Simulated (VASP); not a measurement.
# Mg7FeO8 (Fm-3m) in VASP: relaxation of the atoms with PBEsol+U

Aim: the relaxation of the atoms of Mg7FeO8 with PBEsol+U.

All numbers are computed with VASP 6.6.1; they aren't measurements. Logs are shortened: lines on timing, memory, paths and dates and some standing lists are left out, and cuts for length are marked.

## Step 1: The cell of the first run

The structure is cubic, space group Fm-3m (No. 225). Conventional cell: a = 8.427 Å, b = 8.427 Å, c = 8.427 Å, α = 90.00°, β = 90.00°, γ = 90.00°. Fe (site symmetry m-3m) has 6 O at 2.11 Å within 2.8 Å. Mg (site symmetry mmm) has 6 O at 2.11 Å within 2.8 Å. Mg (site symmetry m-3m) has 6 O at 2.11 Å within 2.8 Å. O (site symmetry -43m) has 6 Mg at 2.11 Å within 2.8 Å. O (site symmetry 4mm) has 1 Fe at 2.11 Å and 5 Mg at 2.11 Å within 2.8 Å.

## Step 2: Relaxation of the atoms, PBEsol+U, collinear spin, ferromagnetic start

Input file INCAR:

```
SYSTEM = Mg7FeO8
ALGO = Normal
EDIFF = 1E-6
EDIFFG = -0.03
ENCUT = 520
GGA = PS
IBRION = 2
ISIF = 2
ISMEAR = 0
ISPIN = 2
KPAR = 2
LASPH = .True.
LCHARG = .False.
LDAU = .True.
LDAUJ = 0 0 0
LDAUL = 2 -1 -1
LDAUPRINT = 1
LDAUTYPE = 2
LDAUU = 4 0 0
LMAXMIX = 4
LORBIT = 11
LREAL = Auto
LWAVE = .False.
MAGMOM = 4 0 0 0 0 0 0 0 0 0 0 0 0 0 0 0
NELM = 150
NSW = 50
PREC = Accurate
SIGMA = 0.05
```

Input file KPOINTS:

```
k-points
0
Gamma
  4 4 4
  0 0 0
```

Input file POSCAR:

```
Mg7FeO8
1.0
    0.0000000000      4.2136000000      4.2136000000
    4.2136000000      0.0000000000      4.2136000000
    4.2136000000      4.2136000000      0.0000000000
Fe Mg O
1 7 8
Direct
    0.0000000000      0.0000000000      0.0000000000
    0.0000000000      0.0000000000      0.5000000000
    0.0000000000      0.5000000000      0.0000000000
    0.0000000000      0.5000000000      0.5000000000
    0.5000000000      0.0000000000      0.0000000000
    0.5000000000      0.0000000000      0.5000000000
    0.5000000000      0.5000000000      0.0000000000
    0.5000000000      0.5000000000      0.5000000000
    0.2500000000      0.2500000000      0.2500000000
    0.2500000000      0.2500000000      0.7500000000
    0.2500000000      0.7500000000      0.2500000000
    0.2500000000      0.7500000000      0.7500000000
    0.7500000000      0.2500000000      0.2500000000
    0.7500000000      0.2500000000      0.7500000000
    0.7500000000      0.7500000000      0.2500000000
    0.7500000000      0.7500000000      0.7500000000
```

Potentials or basis: VASP PAW PBE potentials, release 64 (Fe, Mg, O).

Started as:

```console
$ cat potpaw_PBE.64/Fe/POTCAR potpaw_PBE.64/Mg/POTCAR potpaw_PBE.64/O/POTCAR > POTCAR
$ mpirun -np 2 vasp_std > vasp.out
```

OUTCAR:

```text
SYSTEM = Mg7FeO8
   EDIFF = 1E-6
   EDIFFG = -0.03
   ENCUT = 520
   GGA = PS
   IBRION = 2
   ISIF = 2
   ISMEAR = 0
   ISPIN = 2
   LASPH = .True.
   LORBIT = 11
   LREAL = Auto
   NELM = 150
   NSW = 50
   PREC = Accurate

 ion  position               nearest neighbor table
   1  0.000  0.000  0.000-  10 2.11  11 2.11  12 2.11  13 2.11  14 2.11  15 2.11   2 2.98   3 2.98
                             5 2.98   2 2.98   4 2.98   6 2.98   3 2.98   4 2.98   7 2.98   5 2.98
   2  0.000  0.000  0.500-   9 2.11  11 2.11  12 2.11  13 2.11  14 2.11  16 2.11   1 2.98   4 2.98
                             6 2.98   1 2.98   3 2.98   5 2.98   3 2.98   4 2.98   8 2.98   5 2.98
   3  0.000  0.500  0.000-   9 2.11  10 2.11  12 2.11  13 2.11  15 2.11  16 2.11   1 2.98   4 2.98
                             7 2.98   2 2.98   4 2.98   8 2.98   1 2.98   2 2.98   5 2.98   5 2.98
   4  0.000  0.500  0.500-   9 2.11  10 2.11  11 2.11  14 2.11  15 2.11  16 2.11   2 2.98   3 2.98
                             8 2.98   1 2.98   3 2.98   7 2.98   1 2.98   2 2.98   6 2.98   6 2.98
   5  0.500  0.000  0.000-   9 2.11  10 2.11  11 2.11  14 2.11  15 2.11  16 2.11   1 2.98   6 2.98
                             7 2.98   2 2.98   6 2.98   8 2.98   3 2.98   7 2.98   8 2.98   1 2.98
   6  0.500  0.000  0.500-   9 2.11  10 2.11  12 2.11  13 2.11  15 2.11  16 2.11   2 2.98   5 2.98
                             8 2.98   1 2.98   5 2.98   7 2.98   4 2.98   7 2.98   8 2.98   1 2.98
   7  0.500  0.500  0.000-   9 2.11  11 2.11  12 2.11  13 2.11  14 2.11  16 2.11   3 2.98   5 2.98
                             8 2.98   4 2.98   6 2.98   8 2.98   1 2.98   5 2.98   6 2.98   1 2.98
   8  0.500  0.500  0.500-  10 2.11  11 2.11  12 2.11  13 2.11  14 2.11  15 2.11   4 2.98   6 2.98
                             7 2.98   3 2.98   5 2.98   7 2.98   2 2.98   5 2.98   6 2.98   2 2.98
   9  0.250  0.250  0.250-   2 2.11   3 2.11   4 2.11   5 2.11   6 2.11   7 2.11
  10  0.250  0.250  0.750-   1 2.11   3 2.11   4 2.11   5 2.11   6 2.11   8 2.11
  11  0.250  0.750  0.250-   1 2.11   2 2.11   4 2.11   5 2.11   7 2.11   8 2.11
  12  0.250  0.750  0.750-   1 2.11   2 2.11   3 2.11   6 2.11   7 2.11   8 2.11
  13  0.750  0.250  0.250-   1 2.11   2 2.11   3 2.11   6 2.11   7 2.11   8 2.11
  14  0.750  0.250  0.750-   1 2.11   2 2.11   4 2.11   5 2.11   7 2.11   8 2.11
  15  0.750  0.750  0.250-   1 2.11   3 2.11   4 2.11   5 2.11   6 2.11   8 2.11
  16  0.750  0.750  0.750-   2 2.11   3 2.11   4 2.11   5 2.11   6 2.11   7 2.11

  LATTYP: Found a face centered cubic cell.
 ALAT       =     8.4272000000

  Lattice vectors:

 A1 = (   0.0000000000,   4.2136000000,   4.2136000000)
 A2 = (   4.2136000000,   0.0000000000,   4.2136000000)
 A3 = (   4.2136000000,   4.2136000000,   0.0000000000)

Analysis of symmetry for initial positions (statically):
=====================================================================
 Subroutine PRICEL returns:
 Original cell was already a primitive cell.

 Routine SETGRP: Setting up the symmetry group for a
 face centered cubic supercell.

 Subroutine GETGRP returns: Found 48 space group operations
 (whereof 48 operations were pure point group operations)
 out of a pool of 48 trial point group operations.

The static configuration has the point symmetry O_h .

Analysis of symmetry for dynamics (positions and initial velocities):
=====================================================================
 Subroutine PRICEL returns:
 Original cell was already a primitive cell.

 Routine SETGRP: Setting up the symmetry group for a
 face centered cubic supercell.

 Subroutine GETGRP returns: Found 48 space group operations
 (whereof 48 operations were pure point group operations)
 out of a pool of 48 trial point group operations.

The dynamic configuration has the point symmetry O_h .

Analysis of structural, dynamic, and magnetic symmetry:
=====================================================================
 Subroutine PRICEL returns:
 Original cell was already a primitive cell.

 Routine SETGRP: Setting up the symmetry group for a
 face centered cubic supercell.

 Subroutine GETGRP returns: Found 48 space group operations
 (whereof 48 operations were pure point group operations)
 out of a pool of 48 trial point group operations.

The overall configuration has the point symmetry O_h .

 Subroutine INISYM returns: Found 48 space group operations
 (whereof 48 operations are pure point group operations),
 and found     1 'primitive' translations
[... 137 lines left out ...]
   AEXX    =    0.0000 exact exchange contribution
   IVDW    =     0    specifies the selected vdW correction
   LEPSILON=     F    determine dielectric tensor
   LRPA    =     F    only Hartree local field effects (RPA)
 conjugate gradient relaxation of ions
 spin polarized calculation
 Gauss-broadening in eV      SIGMA  =   0.05
  energy-cutoff  :      520.00
  volume of cell :      149.62
 maximum number of plane-waves:      4056
 NGX is ok and might be reduce to    48

--------------------------------------- Ionic step        1  -------------------------------------------

 number of electron      70.0000037 magnetization       3.9999157

 Free energy of the ion-electron system (eV)
  ---------------------------------------------------
  ext. energy  EPLUGINS =         0.00000000
  ---------------------------------------------------
  free energy    TOTEN  =      -100.90900453 eV

  energy without entropy =     -100.89568220  energy(sigma->0) =     -100.90234337

------------------------ aborting loop because EDIFF is reached ----------------------------------------

  FORCE on cell =-STRESS in cart. coord.  units (eV):
  Direction    XX          YY          ZZ          XY          YZ          ZX
  --------------------------------------------------------------------------------------
  -------------------------------------------------------------------------------------
  Total        0.8890084      0.8890084      0.8890084      0.0000000      0.0000000     -0.0000000
  in kB        9.5197715      9.5197715      9.5197715      0.0000000      0.0000000     -0.0000000
  external PRESSURE =       9.5197715 kB  Pullay stress =       0.0000000 kB
[... 81 lines left out ...]
  FREE ENERGIE OF THE ION-ELECTRON SYSTEM (eV)
  ---------------------------------------------------
  free  energy   TOTEN  =      -100.9481105283 eV

  energy  without entropy=     -100.9343398976  energy(sigma->0) =     -100.94122521

atom =   1  type =  1  l = 2

 onsite density matrix

spin component  1

  0.9639 -0.0000  0.0000  0.0000 -0.0000
 -0.0000  0.9639  0.0000 -0.0000  0.0000
  0.0000  0.0000  1.0224 -0.0000 -0.0000
  0.0000 -0.0000 -0.0000  0.9639 -0.0000
 -0.0000  0.0000 -0.0000 -0.0000  1.0224

spin component  2

  0.3297  0.0000 -0.0000 -0.0000  0.0000
  0.0000  0.3297 -0.0000  0.0000 -0.0000
 -0.0000 -0.0000  0.1249  0.0000 -0.0000
 -0.0000  0.0000  0.0000  0.3297  0.0000
  0.0000 -0.0000 -0.0000  0.0000  0.1249

 occupancies and eigenvectors

  o =  0.1249  v =  0.0000  0.0000  0.0000  0.0000  0.0000  0.0000 -0.0000  0.0002 -0.0000  1.0000      0.0000  0.0000  0.0000  0.0000  0.0000  0.0000  0.0000  0.0000  0.0000  0.0000
  o =  0.1249  v =  0.0000  0.0000  0.0000  0.0000  0.0000  0.0000  0.0000  1.0000 -0.0000 -0.0002      0.0000  0.0000  0.0000  0.0000  0.0000  0.0000  0.0000  0.0000  0.0000  0.0000
  o =  0.3297  v =  0.0000  0.0000  0.0000  0.0000  0.0000  0.0000  0.0727 -0.0000  0.9974  0.0000      0.0000  0.0000  0.0000  0.0000  0.0000  0.0000  0.0000  0.0000  0.0000  0.0000
  o =  0.3297  v =  0.0000  0.0000  0.0000  0.0000  0.0000  0.0000  0.9974 -0.0000 -0.0727  0.0000      0.0000  0.0000  0.0000  0.0000  0.0000  0.0000  0.0000  0.0000  0.0000  0.0000
  o =  0.3297  v =  0.0000  0.0000  0.0000  0.0000  0.0000  1.0000  0.0000  0.0000  0.0000  0.0000      0.0000  0.0000  0.0000  0.0000  0.0000  0.0000  0.0000  0.0000  0.0000  0.0000
  o =  0.9639  v =  1.0000  0.0000  0.0000  0.0000  0.0000  0.0000  0.0000  0.0000  0.0000  0.0000      0.0000  0.0000  0.0000  0.0000  0.0000  0.0000  0.0000  0.0000  0.0000  0.0000
  o =  0.9639  v =  0.0000 -0.9911  0.0000 -0.1329  0.0000  0.0000  0.0000  0.0000  0.0000  0.0000      0.0000  0.0000  0.0000  0.0000  0.0000  0.0000  0.0000  0.0000  0.0000  0.0000
  o =  0.9639  v =  0.0000  0.1329 -0.0000 -0.9911  0.0000  0.0000  0.0000  0.0000  0.0000  0.0000      0.0000  0.0000  0.0000  0.0000  0.0000  0.0000  0.0000  0.0000  0.0000  0.0000
  o =  1.0224  v =  0.0000  0.0000 -1.0000  0.0000 -0.0014  0.0000  0.0000  0.0000  0.0000  0.0000      0.0000  0.0000  0.0000  0.0000  0.0000  0.0000  0.0000  0.0000  0.0000  0.0000
  o =  1.0224  v =  0.0000 -0.0000  0.0014 -0.0000 -1.0000  0.0000  0.0000  0.0000  0.0000  0.0000      0.0000  0.0000  0.0000  0.0000  0.0000  0.0000  0.0000  0.0000  0.0000  0.0000

--------------------------------------- Ionic step        3  -------------------------------------------

 number of electron      70.0000003 magnetization       4.0000000

 Free energy of the ion-electron system (eV)
  ---------------------------------------------------
  ext. energy  EPLUGINS =         0.00000000
  ---------------------------------------------------
  free energy    TOTEN  =      -100.94826139 eV

  energy without entropy =     -100.93446444  energy(sigma->0) =     -100.94136291

 E-fermi :   6.8595     XC(G=0): -11.4905

 val. band max:        6.8454054718   @ k =   0.5000   0.0000   0.0000
 cond. band min:       6.8890598230   @ k =  -0.2500   0.2500   0.0000
 fundamental gap:      0.0436543511
 Fermi energy:         6.8594706495

 spin component 1

 k-point     1 :       0.0000    0.0000    0.0000
  band No.  band energies     occupation
      1     -14.1710      1.00000
      2     -12.8729      1.00000
      3     -12.8729      1.00000
      4     -12.8729      1.00000
      5     -12.7630      1.00000
      6     -12.7009      1.00000
[... 381 lines left out ...]
     45      13.8362      0.00000
     46      14.4331      0.00000
 Fermi energy:         6.8594706495

 spin component 2

 k-point     1 :       0.0000    0.0000    0.0000
  band No.  band energies     occupation
      1     -14.1062      1.00000
      2     -12.7894      1.00000
      3     -12.7894      1.00000
      4     -12.7894      1.00000
      5     -12.7641      1.00000
      6     -12.5553      1.00000
[... 424 lines left out ...]
  FREE ENERGIE OF THE ION-ELECTRON SYSTEM (eV)
  ---------------------------------------------------
  free  energy   TOTEN  =      -100.9482613900 eV

  energy  without entropy=     -100.9344644376  energy(sigma->0) =     -100.94136291

 reached required accuracy - stopping structural energy minimisation

 total charge

# of ion       s       p       d       tot
------------------------------------------
    1        0.316   0.417   6.150   6.884
    2        0.149   0.179   0.080   0.408
    3        0.149   0.179   0.080   0.408
    4        0.149   0.179   0.080   0.408
    5        0.149   0.179   0.080   0.408
    6        0.149   0.179   0.080   0.408
[... 8 lines left out ...]
   15        1.539   3.528   0.000   5.067
   16        1.537   3.540   0.000   5.077
--------------------------------------------------
tot         13.674  29.929   6.715  50.318

 magnetization (x)

# of ion       s       p       d       tot
------------------------------------------
    1        0.016   0.018   3.692   3.726
    2       -0.000  -0.001  -0.001  -0.001
    3       -0.000  -0.001  -0.001  -0.001
    4       -0.000  -0.001  -0.001  -0.001
    5       -0.000  -0.001  -0.001  -0.001
    6       -0.000  -0.001  -0.001  -0.001
[... 8 lines left out ...]
   15        0.004   0.039   0.000   0.043
   16       -0.000  -0.000   0.000  -0.000
--------------------------------------------------
tot          0.044   0.256   3.689   3.989
```

Wall time 2.9 min (2 MPI ranks of AMD EPYC 9R45 (Zen 5), shared host); peak memory 0.44 GiB.

Results:

```yaml
Free_energy: -100.9483 eV
Energy_gained_by_relaxing: 2.5 meV/atom
Ionic_steps: 3
Pressure_after_relaxing: 0.7 GPa
Band_gap_on_the_k_mesh: zero (filled and empty bands overlap)
Net_moment: 4.00 μB per cell
Site_moments: Fe +3.73; Mg -0.00, +0.01 (each value once); O -0.00, +0.04 (each value once) μB
Valence_electrons_inside_the_program's_atomic_spheres: Fe 6.88; Mg 0.41, 0.43 (each value once); O 5.08, 5.07 (each value once)
```

Step by step:
```
step  energy change (eV)  largest force (eV/Å)  pressure (GPa)
   1              0.0000                0.5031            0.95
   2             -0.0391                0.0320            0.71
   3             -0.0393                0.0023            0.70
```

Final structure:
```yaml
crystal:
  lattice:
    - [0.00000, 4.21360, 4.21360]
    - [4.21360, 0.00000, 4.21360]
    - [4.21360, 4.21360, 0.00000]
  atoms:
    - { symbol: Fe, position: [0.00000, 0.00000, 0.00000] }
    - { symbol: Mg, position: [0.00000, 0.00000, 0.50000] }
    - { symbol: Mg, position: [0.00000, 0.50000, 0.00000] }
    - { symbol: Mg, position: [0.00000, 0.50000, 0.50000] }
    - { symbol: Mg, position: [0.50000, 0.00000, 0.00000] }
    - { symbol: Mg, position: [0.50000, 0.00000, 0.50000] }
    - { symbol: Mg, position: [0.50000, 0.50000, 0.00000] }
    - { symbol: Mg, position: [0.50000, 0.50000, 0.50000] }
    - { symbol: O, position: [0.25000, 0.25000, 0.25000] }
    - { symbol: O, position: [0.25307, 0.25307, 0.74693] }
    - { symbol: O, position: [0.25307, 0.74693, 0.25307] }
    - { symbol: O, position: [0.25307, 0.74693, 0.74693] }
    - { symbol: O, position: [0.74693, 0.25307, 0.25307] }
    - { symbol: O, position: [0.74693, 0.25307, 0.74693] }
    - { symbol: O, position: [0.74693, 0.74693, 0.25307] }
    - { symbol: O, position: [0.75000, 0.75000, 0.75000] }
```

Levels at points of the mesh, in eV from the Fermi level:
Spin up:
```tsv
k point	band 33	band 34	band 35	band 36	band 37	band 38	band 39	band 40	band 41	band 42
(0.00, 0.00, 0.00)	-3.82	-3.82	-3.82	-2.68	-2.68	0.74	3.93	3.93	3.93	4.00
(0.50, 0.00, 0.00)	-4.18	-4.17	-4.17	-2.92	-2.92	3.06	3.21	5.61	5.61	5.75
(0.50, 0.50, 0.00)	-4.44	-4.11	-4.11	-3.92	-2.67	4.01	4.19	5.53	5.53	5.60
```
Spin down:
| k point | band 31 | band 32 | band 33 | band 34 | band 35 | band 36 |
| --- | --- | --- | --- | --- | --- | --- |
| (0.00, 0.00, 0.00) | -3.76 | -3.76 | -0.15 | -0.15 | -0.15 | 0.86 |
| (0.50, 0.00, 0.00) | -4.12 | -4.12 | -0.01 | 0.05 | 0.05 | 2.40 |
| (0.50, 0.50, 0.00) | -4.40 | -4.40 | -0.10 | 0.19 | 0.19 | 1.94 |

Eigenvalues of the final occupation matrices:
| site | spin | trace | eigenvalues |
| --- | --- | --- | --- |
| site 1 d | 1 | 4.94 | 0.96 0.96 0.96 1.02 1.02 |
| site 1 d | 2 | 1.24 | 0.12 0.12 0.33 0.33 0.33 |

Caveat: the PAW data sets were made with another functional, which shifts forces and pressure a little; a cell with one magnetic atom can't hold antiferromagnetic order, which such compounds often take.

The gap in the log of VASP goes by the Fermi energy; the results here count the filled bands.